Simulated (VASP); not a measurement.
# W2SeS3 (an interface model) in VASP: single point with r2SCAN

Aim: the single point of W2SeS3 (an interface model) with r2SCAN.

Program: VASP 6.6.1. These are calculated values, not measurements. Logs are shortened: lines on timing, memory, paths and dates and some standing lists are left out, and cuts for length are marked.

## Step 1: The cell of the first run

The cell holds layers of an interface, 6 atoms: a = 3.214 Å, b = 3.214 Å, c = 24.740 Å, α = 90.00°, β = 90.00°, γ = 120.00°.

## Step 2: Single point, r2SCAN

File POSCAR:

```
W2SeS3
1.0
    3.2136861433      0.0000000000      0.0000000000
   -1.6068430716      2.7831338399      0.0000000000
    0.0000000000      0.0000000000     24.7400000000
S W Se
3 2 1
Direct
    0.6666666667      0.3333333333      0.3017193744
    0.6666666667      0.3333333333      0.4268939465
    0.0000000000      0.0000000000      0.5691194941
    0.3333333333      0.6666666667      0.3643015946
    0.3333333333      0.6666666667      0.6312591814
    0.0000000000      0.0000000000      0.7002391497
```

File INCAR.step1:

```
  ALGO = Normal
  DIPOL = 0.5 0.5 0.499
  EDIFF = 1E-5
  ENCUT = 440
  GGA = PE
  GGA_COMPAT = F
  IDIPOL = 3
  ISMEAR = 0
  LASPH = T
  LCHARG = F
  LDIPOL = T
  LREAL = F
  LWAVE = T
  NBANDS = 35
  NELM = 120
  NELMDL = -8
  PREC = Accurate
  SIGMA = 0.04
```

File INCAR.step2:

```
  ALGO = Normal
  DIPOL = 0.5 0.5 0.499
  EDIFF = 1E-6
  ENCUT = 440
  GGA_COMPAT = F
  IDIPOL = 3
  ISIF = 2
  ISMEAR = 0
  ISTART = 1
  LASPH = T
  LCHARG = F
  LDIPOL = T
  LMIXTAU = T
  LREAL = F
  LWAVE = F
  METAGGA = R2SCAN
  NBANDS = 35
  NELM = 120
  PREC = Accurate
  SIGMA = 0.04
```

File KPOINTS:

```
k-points
0
Gamma
  12 12 1
```

Potentials or basis: VASP PAW PBE potentials, release 64 (S, W_sv, Se).

The run is started by

```bash
$ cat potpaw_PBE.64/S/POTCAR potpaw_PBE.64/W_sv/POTCAR potpaw_PBE.64/Se/POTCAR > POTCAR
$ cp INCAR.step1 INCAR
$ mpirun -np 1 vasp_std > vasp.out
$ cp INCAR.step2 INCAR
$ mpirun -np 1 vasp_std > vasp.out
```

OUTCAR:

```text
EDIFF = 1E-6
   ENCUT = 440
   ISIF = 2
   ISMEAR = 0
   ISTART = 1
   LASPH = T
   LREAL = F
   METAGGA = R2SCAN
   NELM = 120
   PREC = Accurate

 ion  position               nearest neighbor table
   1  0.667  0.333  0.302-   4 2.42   4 2.42   4 2.42
   2  0.667  0.333  0.427-   4 2.42   4 2.42   4 2.42
   3  0.000  0.000  0.569-   5 2.41   5 2.41   5 2.41
   4  0.333  0.667  0.364-   1 2.42   1 2.42   1 2.42   2 2.42   2 2.42   2 2.42
   5  0.333  0.667  0.631-   3 2.41   3 2.41   3 2.41   6 2.52   6 2.52   6 2.52
   6  0.000  0.000  0.700-   5 2.52   5 2.52   5 2.52

  LATTYP: Found a hexagonal cell.
 ALAT       =     3.2136861433
 C/A-ratio  =     7.6983248820

  Lattice vectors:

 A1 = (   3.2136861433,   0.0000000000,   0.0000000000)
 A2 = (  -1.6068430716,   2.7831338399,   0.0000000000)
 A3 = (   0.0000000000,   0.0000000000,  24.7400000000)

Analysis of symmetry for initial positions (statically):
=====================================================================
 Subroutine PRICEL returns:
 Original cell was already a primitive cell.

 Routine SETGRP: Setting up the symmetry group for a
 hexagonal supercell.

 Subroutine GETGRP returns: Found  6 space group operations
 (whereof  6 operations were pure point group operations)
 out of a pool of 24 trial point group operations.

The static configuration has the point symmetry C_3v.

Analysis of symmetry for dynamics (positions and initial velocities):
=====================================================================
 Subroutine PRICEL returns:
 Original cell was already a primitive cell.

 Routine SETGRP: Setting up the symmetry group for a
 hexagonal supercell.

 Subroutine GETGRP returns: Found  6 space group operations
 (whereof  6 operations were pure point group operations)
 out of a pool of 24 trial point group operations.

The dynamic configuration has the point symmetry C_3v.

 Subroutine INISYM returns: Found  6 space group operations
 (whereof  6 operations are pure point group operations),
 and found     1 'primitive' translations

----------------------------------------------------------------------------------------

                                     Primitive cell

  volume of cell :     221.2775

  direct lattice vectors                    reciprocal lattice vectors
[... 94 lines left out ...]
   NFREE  =      0    steps in history (QN), initial steepest desc. (CG)
   ISIF   =      2    stress and relaxation
   ISYM   =      2    0-nonsym 1-usesym 2-fastsym
   POTIM  = 0.5000    time-step for ionic-motion
   TEBEG  =    0.0;   TEEND  =   0.0 temperature during run
   PSTRESS=    0.0 pullay stress
   NELECT =      52.0000    total number of electrons
   NUPDOWN=      -1.0000    fix difference up-down
   EMIN   =  10.00;   EMAX   =-10.00  energy-range for DOS
   EFERMI =   0.00;   METHOD = LEGACY
   ISMEAR =     0;   SIGMA  =   0.04  broadening in eV -4-tet -1-fermi 0-gaus
   EFERMI_NEDOS =   21; number of points for ismear=-14 and -15
   IALGO  =     38    algorithm
   IMIX   =      4    mixing-type and parameters
     AMIX     =   0.40;   BMIX     =  1.00
     AMIX_MAG =   1.60;   BMIX_MAG =  1.00
  volume/ion in A,a.u.               =      36.88       248.88
  Fermi-wavevector in a.u.,A,eV,Ry     =   1.010253  1.909102 13.886260  1.020611
  Thomas-Fermi vector in A             =   2.143231
   LORBIT       =      0    0 simple, 1 ext, 2 COOP (PROOUT), +10 PAW based schemes
   METAGGA = R2SCAN    functional components
   LHFCALC =     F    Hartree Fock is set to
   AEXX    =    0.0000 exact exchange contribution
   IVDW    =     0    specifies the selected vdW correction
   LEPSILON=     F    determine dielectric tensor
   LRPA    =     F    only Hartree local field effects (RPA)
 non-spin polarized calculation
 Gauss-broadening in eV      SIGMA  =   0.04
  energy-cutoff  :      440.00
  volume of cell :      221.28
 maximum number of plane-waves:      4741
 NGX is ok and might be reduce to    24
   NGX = 11   NGY = 11   NGZ = 85

 number of electron      52.0000010 magnetization

 dipolmoment           0.000000      0.000000     -0.034383 electrons x Angstroem

 Free energy of the ion-electron system (eV)
  ---------------------------------------------------
  ext. energy  EPLUGINS =         0.00000000
  ---------------------------------------------------
  free energy    TOTEN  =      -145.91466585 eV

  energy without entropy =     -145.91466585  energy(sigma->0) =     -145.91466585

 E-fermi :   1.0828     XC(G=0):  -6.1561

 val. band max:        0.7234079890   @ k =   0.0000   0.0000   0.0000
 cond. band min:       2.1419679722   @ k =   0.3333   0.3333   0.0000
 fundamental gap:      1.4185599832
 Fermi energy:         1.0827874060

 k-point     1 :       0.0000    0.0000    0.0000
  band No.  band energies     occupation
      1     -75.6295      2.00000
      2     -75.5394      2.00000
      3     -39.1924      2.00000
      4     -39.1501      2.00000
      5     -39.0737      2.00000
      6     -39.0737      2.00000
[... 711 lines left out ...]
     34       6.1046      0.00000
     35       6.8405      0.00000

------------------------ aborting loop because EDIFF is reached ----------------------------------------

 vacuum level on the upper side and lower side of the slab       (xc-potential included)        -0.406         0.275

  FORCE on cell =-STRESS in cart. coord.  units (eV):
  Direction    XX          YY          ZZ          XY          YZ          ZX
  --------------------------------------------------------------------------------------
  -------------------------------------------------------------------------------------
  Total        0.1679852      0.1679852      0.1288182      0.0000000      0.0000000      0.0000000
  in kB        1.2163105      1.2163105      0.9327185      0.0000000      0.0000000      0.0000000
  external PRESSURE =       1.1217798 kB  Pullay stress =       0.0000000 kB

 VOLUME and BASIS-vectors are now :
 -----------------------------------------------------------------------------
  energy-cutoff  :      440.00
  volume of cell :      221.28
      direct lattice vectors                 reciprocal lattice vectors
     3.213686143  0.000000000  0.000000000     0.311169154  0.179653595  0.000000000
    -1.606843072  2.783133840  0.000000000     0.000000000  0.359307190  0.000000000
     0.000000000  0.000000000 24.740000000     0.000000000  0.000000000  0.040420372

 POSITION                                       TOTAL-FORCE (eV/Angst)
 -----------------------------------------------------------------------------------
      1.60684      0.92771      7.46454         0.000000      0.000000     -0.021216
      1.60684      0.92771     10.56136        -0.000000      0.000000      0.019040
      0.00000      0.00000     14.08002         0.000000      0.000000     -0.020011
     -0.00000      1.85542      9.01282        -0.000000      0.000000      0.002013
     -0.00000      1.85542     15.61735        -0.000000      0.000000     -0.030356
      0.00000      0.00000     17.32392         0.000000     -0.000000      0.050529
 -----------------------------------------------------------------------------------
    total drift:                               -0.000000      0.000000     -0.000166

  FREE ENERGIE OF THE ION-ELECTRON SYSTEM (eV)
  ---------------------------------------------------
  free  energy   TOTEN  =      -145.9146658549 eV

  energy  without entropy=     -145.9146658549  energy(sigma->0) =     -145.91466585

 vacuum level on the upper side and lower side of the slab         5.561         6.257
```

OUTCAR.step1:

```text
EDIFF = 1E-5
   ENCUT = 440
   GGA = PE
   ISMEAR = 0
   LASPH = T
   LREAL = F
   NELM = 120
[... 958 lines left out ...]
     -0.00000      1.85542     15.61735         0.000000      0.000000     -0.136410
      0.00000      0.00000     17.32392        -0.000000      0.000000      0.418993
 -----------------------------------------------------------------------------------
    total drift:                                0.000000      0.000000      0.001214

  FREE ENERGIE OF THE ION-ELECTRON SYSTEM (eV)
  ---------------------------------------------------
  free  energy   TOTEN  =       -46.2515307669 eV

  energy  without entropy=      -46.2515307669  energy(sigma->0) =      -46.25153077

 vacuum level on the upper side and lower side of the slab         5.287         6.306
```

OSZICAR.step1:

```text
N       E                     dE             d eps       ncg     rms          rms(c)
DAV:   1     0.434243473642E+03    0.43424E+03   -0.25854E+04  1602   0.116E+03
DAV:   2    -0.184791870619E+02   -0.45272E+03   -0.43919E+03  1673   0.316E+02
DAV:   3    -0.479607079405E+02   -0.29482E+02   -0.29139E+02  1708   0.794E+01
DAV:   4    -0.488222102306E+02   -0.86150E+00   -0.85619E+00  1724   0.144E+01
DAV:   5    -0.488476076144E+02   -0.25397E-01   -0.25373E-01  1640   0.258E+00
DAV:   6    -0.488488293504E+02   -0.12217E-02   -0.12216E-02  1804   0.569E-01
DAV:   7    -0.488488761179E+02   -0.46767E-04   -0.46765E-04  1721   0.102E-01
DAV:   8    -0.488488783850E+02   -0.22672E-05   -0.22671E-05  1332   0.189E-02    0.354E+01
DAV:   9    -0.466113310541E+02    0.22375E+01   -0.81244E+00  1511   0.189E+01    0.147E+01
DAV:  10    -0.464008512078E+02    0.21048E+00   -0.25826E+00  1474   0.828E+00    0.613E+00
DAV:  11    -0.462546903249E+02    0.14616E+00   -0.40220E-01  1487   0.440E+00    0.201E+00
DAV:  12    -0.462551029089E+02   -0.41258E-03   -0.53357E-02  1622   0.120E+00    0.106E+00
DAV:  13    -0.462518823571E+02    0.32206E-02   -0.13247E-02  1567   0.746E-01    0.339E-01
DAV:  14    -0.462516693373E+02    0.21302E-03   -0.15539E-03  1597   0.204E-01    0.623E-02
DAV:  15    -0.462515816596E+02    0.87678E-04   -0.16055E-04  1600   0.677E-02    0.406E-02
DAV:  16    -0.462515345868E+02    0.47073E-04   -0.12982E-04  1414   0.478E-02    0.252E-02
DAV:  17    -0.462515307669E+02    0.38199E-05   -0.64809E-05  1420   0.319E-02
   1 F= -.46251531E+02 E0= -.46251531E+02  d E =-.105810E-19
```

Run time: 10 min. Hardware: 1 thread of Intel Xeon 8481C, shared host; peak memory 0.41 GiB.

Results:

- Free energy: -145.9147 eV
- Largest force: 0.051 eV/Å
- Band gap on the k mesh: 1.42 eV (least direct gap 1.76 eV)

Forces on the atoms (eV/Å):
```
S    0.000  0.000 -0.021
S    0.000  0.000  0.019
S    0.000  0.000 -0.020
W    0.000  0.000  0.002
W    0.000  0.000 -0.030
Se   0.000  0.000  0.051
```

Levels at points of the mesh, in eV from the valence-band top:
```csv
k point,band 24,band 25,band 26,band 27,band 28,band 29
"(0.00, 0.00, 0.00)",-1.68,-0.57,0.00,2.65,2.65,2.82
"(0.50, 0.00, 0.00)",-1.43,-1.38,-1.24,2.52,2.57,2.89
```

Caveat: the PAW data sets were made with another functional, which shifts forces and pressure a little; spin-orbit coupling is left out, which moves the levels of the heavy elements.
